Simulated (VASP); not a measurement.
# NbCrCl (P4/nmm) in VASP: further runs

Runs on NbCrCl. Level: PBE. Tasks: single point, relaxation of cell and atoms.

Program: VASP 6.6.1. These are calculated values, not measurements. Logs are shortened: lines on timing, memory, paths and dates and some standing lists are left out, and cuts for length are marked.

**1. The cell of the first run**

The structure is tetragonal, space group P4/nmm (No. 129). Conventional cell: a = 3.241 Å, b = 3.241 Å, c = 10.935 Å, α = 90.00°, β = 90.00°, γ = 90.00°. Within 3.5 Å of Nb (site symmetry 4mm) lie 4 Cr at 2.69 Å and 4 Cl at 2.69 Å and 4 Nb at 3.24 Å. Cr (site symmetry -4m2) has 4 Cr at 2.29 Å and 4 Nb at 2.69 Å within 3.0 Å. Within 3.6 Å of Cl (site symmetry 4mm) lie 4 Nb at 2.69 Å and 4 Cl at 3.24 Å.

The cell was generated, and may not be a known phase.

**2. Single point, PBE**

Input file INCAR:

```
PREC = Accurate
ENCUT = 520
EDIFF = 1E-7
ISMEAR = 0
SIGMA = 0.1
LREAL = F
LASPH = T
NELM = 60
ALGO = Normal
ISIF = 2
LWAVE = F
LCHARG = F
GGA = PE
NBANDS = 41
```

Input file KPOINTS:

```
regular mesh
0
Gamma
  6 6 2
```

Input file POSCAR:

```
NbCrCl
1.0
    3.2413842296      0.0000000000      0.0000000000
    0.0000000000      3.2413842296      0.0000000000
    0.0000000000      0.0000000000     10.9345851532
Nb Cr Cl
2 2 2
Direct
    0.5000000000      0.0000000000      0.1961176236
    0.0000000000      0.5000000000      0.8038823764
    0.5000000000      0.5000000000      0.0000000000
    0.0000000000      0.0000000000      0.0000000000
    0.0000000000      0.5000000000      0.3257505636
    0.5000000000      0.0000000000      0.6742494364
```

Potentials or basis: VASP PAW PBE potentials, release 64 (Nb_sv, Cr_pv, Cl).

Started as:

```
cat potpaw_PBE.64/Nb_sv/POTCAR potpaw_PBE.64/Cr_pv/POTCAR potpaw_PBE.64/Cl/POTCAR > POTCAR
mpirun -np 1 vasp_std > vasp.out
```

OUTCAR:

```text
PREC = Accurate
   ENCUT = 520
   EDIFF = 1E-7
   ISMEAR = 0
   LREAL = F
   LASPH = T
   NELM = 60
   ISIF = 2
   GGA = PE

 ion  position               nearest neighbor table
   1  0.500  0.000  0.196-   3 2.69   4 2.69   3 2.69   4 2.69   5 2.69   5 2.69   5 2.69   5 2.69

   2  0.000  0.500  0.804-   3 2.69   4 2.69   4 2.69   3 2.69   6 2.69   6 2.69   6 2.69   6 2.69

   3  0.500  0.500  0.000-   4 2.29   4 2.29   4 2.29   4 2.29   2 2.69   2 2.69   1 2.69   1 2.69

   4  0.000  0.000  0.000-   3 2.29   3 2.29   3 2.29   3 2.29   2 2.69   1 2.69   1 2.69   2 2.69

   5  0.000  0.500  0.326-   1 2.69   1 2.69   1 2.69   1 2.69
   6  0.500  0.000  0.674-   2 2.69   2 2.69   2 2.69   2 2.69

  LATTYP: Found a simple tetragonal cell.
 ALAT       =     3.2413842296
 C/A-ratio  =     3.3734307255

  Lattice vectors:

 A1 = (   3.2413842296,   0.0000000000,   0.0000000000)
 A2 = (   0.0000000000,   3.2413842296,   0.0000000000)
 A3 = (   0.0000000000,   0.0000000000,  10.9345851532)

Analysis of symmetry for initial positions (statically):
=====================================================================
 Subroutine PRICEL returns:
 Original cell was already a primitive cell.

 Routine SETGRP: Setting up the symmetry group for a
 simple tetragonal supercell.

 Subroutine GETGRP returns: Found 16 space group operations
 (whereof  8 operations were pure point group operations)
 out of a pool of 16 trial point group operations.

The static configuration has the point symmetry D_2d.
 The point group associated with its full space group is D_4h.

Analysis of symmetry for dynamics (positions and initial velocities):
=====================================================================
 Subroutine PRICEL returns:
 Original cell was already a primitive cell.

 Routine SETGRP: Setting up the symmetry group for a
 simple tetragonal supercell.

 Subroutine GETGRP returns: Found 16 space group operations
 (whereof  8 operations were pure point group operations)
 out of a pool of 16 trial point group operations.

The dynamic configuration has the point symmetry D_2d.
 The point group associated with its full space group is D_4h.

 Subroutine INISYM returns: Found 16 space group operations
 (whereof  8 operations are pure point group operations),
 and found     1 'primitive' translations

----------------------------------------------------------------------------------------

                                     Primitive cell

  volume of cell :     114.8850

  direct lattice vectors                    reciprocal lattice vectors
     3.241384230  0.000000000  0.000000000     0.308510170  0.000000000  0.000000000
     0.000000000  3.241384230  0.000000000     0.000000000  0.308510170  0.000000000
     0.000000000  0.000000000 10.934585153     0.000000000  0.000000000  0.091452944

  length of vectors
     3.241384230  3.241384230 10.934585153     0.308510170  0.308510170  0.091452944

  position of ions in fractional coordinates (direct lattice)
     0.500000000  0.000000000  0.196117624
     0.000000000  0.500000000  0.803882376
     0.500000000  0.500000000  0.000000000
     0.000000000  0.000000000  0.000000000
     0.000000000  0.500000000  0.325750564
     0.500000000  0.000000000  0.674249436

  ion indices of the primitive-cell ions
   primitive index   ion index
                 1           1
                 2           2
                 3           3
                 4           4
                 5           5
                 6           6

----------------------------------------------------------------------------------------

 KPOINTS: regular mesh

Automatic generation of k-mesh.
 Grid dimensions read from file:
 generate k-points for:    6    6    2

 Generating k-lattice:

  Cartesian coordinates                     Fractional coordinates (reciprocal lattice)
     0.051418362  0.000000000  0.000000000     0.166666667  0.000000000  0.000000000
     0.000000000  0.051418362  0.000000000     0.000000000  0.166666667  0.000000000
     0.000000000  0.000000000  0.045726472     0.000000000  0.000000000  0.500000000

  Length of vectors
     0.051418362  0.051418362  0.045726472

  Shift w.r.t. Gamma in fractional coordinates (k-lattice)
     0.000000000  0.000000000  0.000000000

 Subroutine IBZKPT returns following result:
 ===========================================

 Found     20 irreducible k-points:

 Following reciprocal coordinates:
            Coordinates               Weight
  0.000000  0.000000  0.000000      1.000000
  0.166667  0.000000  0.000000      4.000000
  0.333333  0.000000  0.000000      4.000000
  0.500000  0.000000  0.000000      2.000000
  0.166667  0.166667  0.000000      4.000000
  0.333333  0.166667  0.000000      8.000000
[... 12 lines left out ...]
  0.500000  0.333333  0.500000      4.000000
  0.500000  0.500000  0.500000      1.000000
   k-points           NKPTS =     20   k-points in BZ     NKDIM =     20   number of bands    NBANDS=     41
   number of dos      NEDOS =    301   number of ions     NIONS =      6
   total plane-waves  NPLWV =  48384
   dimension x,y,z NGX =    24 NGY =   24 NGZ =   84
   dimension x,y,z NGXF=    48 NGYF=   48 NGZF=  168
   ions per type =               2   2   2
   NGX,Y,Z   is equivalent  to a cutoff of  12.31, 12.31, 12.77 a.u.
   NGXF,Y,Z  is equivalent  to a cutoff of  24.62, 24.62, 25.54 a.u.
 SYSTEM =  unknown system
   PREC   = accura    normal or accurate (medium, high low for compatibility)
   ISTART =      0    job   : 0-new  1-cont  2-samecut
   ICHARG =      2    charge: 1-file 2-atom 10-const
   ISPIN  =      1    spin polarized calculation?
   LNONCOLLINEAR =      F non collinear calculations
   LSORBIT =      F    spin-orbit coupling
   LASPH  =      T    aspherical Exc in radial PAW
   ENCUT  =  520.0 eV  38.22 Ry    6.18 a.u.   6.03  6.03 20.33*2*pi/ulx,y,z
   NELM   =     60;   NELMIN=  2; NELMDL= -5     # of ELM steps
   EDIFF  = 0.1E-06   stopping-criterion for ELM
   LREAL  =      F    real-space projection
   EDIFFG = 0.1E-05   stopping-criterion for IOM
   NSW    =      0    number of steps for IOM
   IBRION =     -1    ionic relax: 0-MD 1-quasi-New 2-CG
   NFREE  =      0    steps in history (QN), initial steepest desc. (CG)
   ISIF   =      2    stress and relaxation
   ISYM   =      2    0-nonsym 1-usesym 2-fastsym
   POTIM  = 0.5000    time-step for ionic-motion
   TEBEG  =    0.0;   TEEND  =   0.0 temperature during run
   PSTRESS=    0.0 pullay stress
   NELECT =      64.0000    total number of electrons
   NUPDOWN=      -1.0000    fix difference up-down
   EMIN   =  10.00;   EMAX   =-10.00  energy-range for DOS
   EFERMI =   0.00;   METHOD = LEGACY
   ISMEAR =     0;   SIGMA  =   0.10  broadening in eV -4-tet -1-fermi 0-gaus
   EFERMI_NEDOS =   21; number of points for ismear=-14 and -15
   IALGO  =     38    algorithm
   IMIX   =      4    mixing-type and parameters
     AMIX     =   0.40;   BMIX     =  1.00
     AMIX_MAG =   1.60;   BMIX_MAG =  1.00
  volume/ion in A,a.u.               =      19.15       129.21
  Fermi-wavevector in a.u.,A,eV,Ry     =   1.347040  2.545536 24.687986  1.814516
  Thomas-Fermi vector in A             =   2.474823
   LORBIT       =      0    0 simple, 1 ext, 2 COOP (PROOUT), +10 PAW based schemes
   GGA     = PE    functional components
   LHFCALC =     F    Hartree Fock is set to
   AEXX    =    0.0000 exact exchange contribution
   IVDW    =     0    specifies the selected vdW correction
   LEPSILON=     F    determine dielectric tensor
   LRPA    =     F    only Hartree local field effects (RPA)
 non-spin polarized calculation
 Gauss-broadening in eV      SIGMA  =   0.10
  energy-cutoff  :      520.00
  volume of cell :      114.89
 maximum number of plane-waves:      3124
   NGX = 13   NGY = 13   NGZ = 41

 number of electron      63.9999994 magnetization

 Free energy of the ion-electron system (eV)
  ---------------------------------------------------
  ext. energy  EPLUGINS =         0.00000000
  ---------------------------------------------------
  free energy    TOTEN  =       -44.03044007 eV

  energy without entropy =      -43.99242267  energy(sigma->0) =      -44.01143137

 E-fermi :   7.4021     XC(G=0): -10.4908

 val. band max:        7.3495754661   @ k =   0.5000   0.3333   0.0000
 cond. band min:       7.4059455929   @ k =   0.3333   0.1667   0.5000
 fundamental gap:      0.0563701268
 Fermi energy:         7.4021369747

 k-point     1 :       0.0000    0.0000    0.0000
  band No.  band energies     occupation
      1     -47.8651      2.00000
      2     -47.8635      2.00000
      3     -35.6142      2.00000
      4     -35.6142      2.00000
      5     -35.1267      2.00000
      6     -34.8323      2.00000
[... 33 lines left out ...]
     40       9.9147      0.00000
     41      10.5323      0.00000

 k-point     2 :       0.1667    0.0000    0.0000
  band No.  band energies     occupation
      1     -47.8590      2.00000
      2     -47.8575      2.00000
      3     -35.5587      2.00000
      4     -35.5489      2.00000
      5     -35.1065      2.00000
      6     -34.8515      2.00000
[... 33 lines left out ...]
     40      10.0470      0.00000
     41      10.1185      0.00000

 k-point     3 :       0.3333    0.0000    0.0000
  band No.  band energies     occupation
      1     -47.8465      2.00000
      2     -47.8457      2.00000
      3     -35.3985      2.00000
      4     -35.3687      2.00000
      5     -35.0517      2.00000
      6     -34.9050      2.00000
[... 33 lines left out ...]
     40       9.5760      0.00000
     41       9.8080      0.00000

 k-point     4 :       0.5000    0.0000    0.0000
  band No.  band energies     occupation
      1     -47.8400      2.00000
      2     -47.8400      2.00000
      3     -35.1586      2.00000
      4     -35.1586      2.00000
      5     -35.1178      2.00000
      6     -35.1178      2.00000
[... 649 lines left out ...]
     40       9.9977      0.00000
     41      10.1401      0.00000

 k-point    19 :       0.5000    0.3333    0.5000
  band No.  band energies     occupation
      1     -47.8224      2.00000
      2     -47.8224      2.00000
      3     -35.7059      2.00000
      4     -35.7059      2.00000
      5     -34.9750      2.00000
      6     -34.9750      2.00000
[... 33 lines left out ...]
     40      10.1320      0.00000
     41      10.7765      0.00000

 k-point    20 :       0.5000    0.5000    0.5000
  band No.  band energies     occupation
      1     -47.8165      2.00000
      2     -47.8165      2.00000
      3     -35.7941      2.00000
      4     -35.7941      2.00000
      5     -34.9741      2.00000
      6     -34.9741      2.00000
[... 33 lines left out ...]
     40      10.8914      0.00000
     41      11.1221      0.00000

------------------------ aborting loop because EDIFF is reached ----------------------------------------

  FORCE on cell =-STRESS in cart. coord.  units (eV):
  Direction    XX          YY          ZZ          XY          YZ          ZX
  --------------------------------------------------------------------------------------
  -------------------------------------------------------------------------------------
  Total       -0.1173704     -0.1173704     -0.1748088      0.0000000     -0.0000000      0.0000000
  in kB       -1.6368390     -1.6368390     -2.4378701      0.0000000     -0.0000000      0.0000000
  external PRESSURE =      -1.9038493 kB  Pullay stress =       0.0000000 kB

 VOLUME and BASIS-vectors are now :
 -----------------------------------------------------------------------------
  energy-cutoff  :      520.00
  volume of cell :      114.89
      direct lattice vectors                 reciprocal lattice vectors
     3.241384230  0.000000000  0.000000000     0.308510170  0.000000000  0.000000000
     0.000000000  3.241384230  0.000000000     0.000000000  0.308510170  0.000000000
     0.000000000  0.000000000 10.934585153     0.000000000  0.000000000  0.091452944

 POSITION                                       TOTAL-FORCE (eV/Angst)
 -----------------------------------------------------------------------------------
      1.62069      0.00000      2.14446         0.000000      0.000000     -0.010330
      0.00000      1.62069      8.79012        -0.000000      0.000000      0.010330
      1.62069      1.62069      0.00000         0.000000     -0.000000      0.000000
      0.00000      0.00000      0.00000        -0.000000      0.000000      0.000000
      0.00000      1.62069      3.56195        -0.000000     -0.000000     -0.018079
      1.62069      0.00000      7.37264        -0.000000      0.000000      0.018079
 -----------------------------------------------------------------------------------
    total drift:                                0.000000     -0.000000     -0.000000

  FREE ENERGIE OF THE ION-ELECTRON SYSTEM (eV)
  ---------------------------------------------------
  free  energy   TOTEN  =       -44.0304400662 eV

  energy  without entropy=      -43.9924226667  energy(sigma->0) =      -44.01143137
```

Wall time 3.7 min (1 thread of Intel Xeon 8259CL, shared host); peak memory 0.25 GiB.

Results:

```
Free energy            : -44.0304 eV
Pressure               : -0.2 GPa
Largest force          : 0.018 eV/Å
Band gap on the k mesh : zero (bands 32 and 33 overlap by 0.51 eV)
```

Forces on the atoms (eV/Å):
```
Nb   0.000  0.000 -0.010
Nb   0.000  0.000  0.010
Cr   0.000  0.000  0.000
Cr   0.000  0.000  0.000
Cl   0.000  0.000 -0.018
Cl   0.000  0.000  0.018
```

Stress tensor (GPa, compression positive):
```
-0.16  0.00  0.00
 0.00 -0.16  0.00
 0.00  0.00 -0.24
```

Levels at points of the mesh, in eV from the Fermi level:
| k point | band 30 | band 31 | band 32 | band 33 | band 34 | band 35 |
| --- | --- | --- | --- | --- | --- | --- |
| (0.00, 0.00, 0.00) | -1.68 | -0.74 | 0.33 | 0.60 | 1.08 | 1.08 |
| (0.50, 0.00, 0.00) | -0.76 | -0.17 | -0.17 | -0.13 | -0.13 | 1.22 |
| (0.50, 0.50, 0.00) | -0.48 | 0.26 | 0.26 | 1.29 | 1.29 | 1.89 |
| (0.00, 0.00, 0.50) | -1.68 | -1.03 | 0.37 | 0.61 | 1.09 | 1.09 |
| (0.50, 0.00, 0.50) | -0.76 | -0.17 | -0.17 | -0.14 | -0.14 | 1.23 |
| (0.50, 0.50, 0.50) | -0.41 | 0.23 | 0.23 | 1.29 | 1.29 | 1.74 |

Caveat: this functional lacks dispersion, which binds layers or chains, so the pressure and a relaxed spacing across them are unreliable; the run has no spin polarisation. With open d or f shells a metallic result of PBE can be an artefact of self-interaction; +U or a hybrid may open a gap.

**3. Relaxation of cell and atoms, PBE**

Input file INCAR:

```
SYSTEM = NbCrCl
PREC = Accurate
ENCUT = 600
EDIFF = 1E-6
ISMEAR = 0
SIGMA = 0.1
LREAL = .False.
LASPH = .True.
NELM = 100
ALGO = Normal
ISIF = 3
LWAVE = .False.
LCHARG = .False.
GGA = PE
IBRION = 2
NSW = 90
EDIFFG = -0.04
```

Input file KPOINTS:

```
Automatic mesh
0
Gamma
  6 6 2
  0 0 0
```

Input file POSCAR:

```
NbCrCl
1.0
    3.2472894266      0.0000000000      0.0000000000
    0.0000000000      3.2472894266      0.0000000000
    0.0000000000      0.0000000000     10.9087065482
Nb Cr Cl
2 2 2
Direct
    0.5000000000      0.0000000000      0.1968825869
    0.0000000000      0.5000000000      0.8031174131
    0.5000000000      0.5000000000      0.0000000000
    0.0000000000      0.0000000000      0.0000000000
    0.0000000000      0.5000000000      0.3239284090
    0.5000000000      0.0000000000      0.6760715910
```

Potentials or basis: VASP PAW PBE potentials, release 64 (Nb_sv, Cr_pv, Cl).

Started as:

```
cat potpaw_PBE.64/Nb_sv/POTCAR potpaw_PBE.64/Cr_pv/POTCAR potpaw_PBE.64/Cl/POTCAR > POTCAR
mpirun -np 1 vasp_std > vasp.out
```

Run time: 13 min. Hardware: 1 thread of Intel Xeon 8259CL, shared host; peak memory 0.32 GiB.

Results (log left out):

| Quantity | Value |
| --- | --- |
| Free energy | -44.0307 eV |
| Relaxed volume | 19.16 Å³/atom |
| Relaxed cell | a = 3.240 Å, b = 3.240 Å, c = 10.951 Å, α = 90.00°, β = 90.00°, γ = 90.00° |
| Space group after relaxing (to 0.1 Å) | P4/nmm (No. 129) |
| Energy gained by relaxing | 0.6 meV/atom |
| Ionic steps | 4 |
| Pressure after relaxing | 0.0 GPa |
| Largest force after relaxing | 0.009 eV/Å |
| Band gap on the k mesh | zero (bands 32 and 33 overlap by 0.52 eV) |

Forces in eV/Å, atoms in the order of the input:
```
Nb   0.000  0.000 -0.009
Nb   0.000  0.000  0.009
Cr   0.000  0.000  0.000
Cr   0.000  0.000  0.000
Cl   0.000  0.000  0.001
Cl   0.000  0.000 -0.001
```

Step by step:
```csv
step,energy change (eV),largest force (eV/Å),pressure (GPa),volume (Å³)
1,0.0000,0.1337,-0.23,115.03
2,-0.0021,0.0702,0.34,114.58
3,-0.0021,0.0676,0.39,114.52
4,-0.0033,0.0089,0.03,114.97
```

Final structure:
```cif
data_structure
_symmetry_space_group_name_H-M 'P 1'
_symmetry_Int_Tables_number 1
_cell_length_a 3.2402
_cell_length_b 3.2402
_cell_length_c 10.9508
_cell_angle_alpha 90.000
_cell_angle_beta 90.000
_cell_angle_gamma 90.000
_cell_volume 114.97
loop_
_atom_site_label
_atom_site_type_symbol
_atom_site_fract_x
_atom_site_fract_y
_atom_site_fract_z
_atom_site_occupancy
Nb1 Nb 0.50000 0.00000 0.19578 1
Nb2 Nb 0.00000 0.50000 0.80422 1
Cr1 Cr 0.50000 0.50000 0.00000 1
Cr2 Cr 0.00000 0.00000 0.00000 1
Cl1 Cl 0.00000 0.50000 0.32488 1
Cl2 Cl 0.50000 0.00000 0.67512 1
```

Levels at points of the mesh, in eV from the Fermi level:
| k point | band 29 | band 30 | band 31 | band 32 | band 33 | band 34 | band 35 | band 36 |
| --- | --- | --- | --- | --- | --- | --- | --- | --- |
| (0.00, 0.00, 0.00) | -1.68 | -1.68 | -0.74 | 0.34 | 0.60 | 1.08 | 1.08 | 1.88 |
| (0.50, 0.00, 0.00) | -0.76 | -0.76 | -0.17 | -0.17 | -0.14 | -0.14 | 1.22 | 1.22 |
| (0.50, 0.50, 0.00) | -0.47 | -0.47 | 0.26 | 0.26 | 1.29 | 1.29 | 1.90 | 1.90 |
| (0.00, 0.00, 0.50) | -1.68 | -1.68 | -1.02 | 0.38 | 0.61 | 1.09 | 1.09 | 1.88 |
| (0.50, 0.00, 0.50) | -0.76 | -0.76 | -0.17 | -0.17 | -0.14 | -0.14 | 1.23 | 1.23 |
| (0.50, 0.50, 0.50) | -0.41 | -0.41 | 0.24 | 0.24 | 1.29 | 1.29 | 1.75 | 1.75 |

Caveat: this functional lacks dispersion, which binds layers or chains, so the pressure and a relaxed spacing across them are unreliable; the run has no spin polarisation.

(Continued in part 2 of 2.)

The gap in the log of VASP goes by the Fermi energy; the results here count the filled bands.